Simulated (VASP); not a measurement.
InGaN: single point with PBE

Crystal: InGaN.

```
CELL_PARAMETERS angstrom
4.57981 0.00000 0.00000
-2.28990 3.96623 0.00000
0.00000 0.00000 3.09517
ATOMIC_POSITIONS crystal
In 0.33333 0.66667 0.50000
Ga 0.00000 0.00000 0.50000
N 0.66667 0.33333 0.00000
```

The cell was generated, and may not be a known phase.

```yaml
Program: VASP 6.6.1
Task: single point
Functional: PBE
Potentials_or_basis: VASP PAW PBE potentials, release 64 (In_d, Ga_d, N)
Cutoff: 520 eV
k_mesh: 6 × 6 × 6
Occupations: gaussian, width 0.1 eV
Spin: collinear spin, ferromagnetic start
Starting_moments: "[0.0, 0.0, 1.27] μB"
Dipole_correction: no
Further_INCAR_settings: ALGO = Normal; EDIFF = 1e-06; NBANDS = 26
```

```
Pressure                                              : 0.0 GPa
Band gap on the k mesh                                : zero (filled and empty bands overlap)
Net moment                                            : 1.03 μB per cell
Site moments                                          : In -0.02; Ga -0.04; N +0.84 μB
Valence electrons inside the program's atomic spheres : In 11.39; Ga 11.53; N 3.35
```

Levels at points of the mesh, in eV from the Fermi level:
Spin up:
| k point | band 12 | band 13 | band 14 | band 15 | band 16 | band 17 | band 18 | band 19 | band 20 | band 21 |
| --- | --- | --- | --- | --- | --- | --- | --- | --- | --- | --- |
| (0.00, 0.00, 0.00) | -7.97 | -2.42 | -2.42 | -0.98 | -0.61 | -0.14 | -0.14 | 6.70 | 7.00 | 7.00 |
| (0.50, 0.00, 0.00) | -8.05 | -5.34 | -3.66 | -0.84 | -0.32 | 1.66 | 3.01 | 7.34 | 8.16 | 8.76 |
| (0.00, 0.00, 0.50) | -6.89 | -2.28 | -1.60 | -1.60 | -1.51 | 2.13 | 2.13 | 3.15 | 3.24 | 5.89 |
| (0.50, 0.00, 0.50) | -4.97 | -4.34 | -3.58 | -1.71 | -1.09 | 0.20 | 0.64 | 1.53 | 6.25 | 8.54 |
Spin down:
```csv
k point,band 11,band 12,band 13,band 14,band 15,band 16,band 17,band 18,band 19,band 20
"(0.00, 0.00, 0.00)",-12.48,-7.62,-1.39,-1.39,-0.69,-0.28,-0.28,1.16,6.85,7.41
"(0.50, 0.00, 0.00)",-11.83,-8.07,-5.32,-3.18,0.99,1.44,2.42,3.06,7.25,8.07
"(0.00, 0.00, 0.50)",-11.28,-6.79,-2.26,-0.31,-0.31,0.24,2.00,2.00,3.05,3.25
"(0.50, 0.00, 0.50)",-11.03,-4.99,-3.90,-3.18,-0.48,-0.01,0.10,0.52,2.47,6.62
```

Wall time 51 s on 1 thread of AMD EPYC 9R45 (Zen 5), with other jobs on the host, peak memory 0.21 GiB.

Caveat: spin-orbit coupling is left out, which moves the levels of the heavy elements.
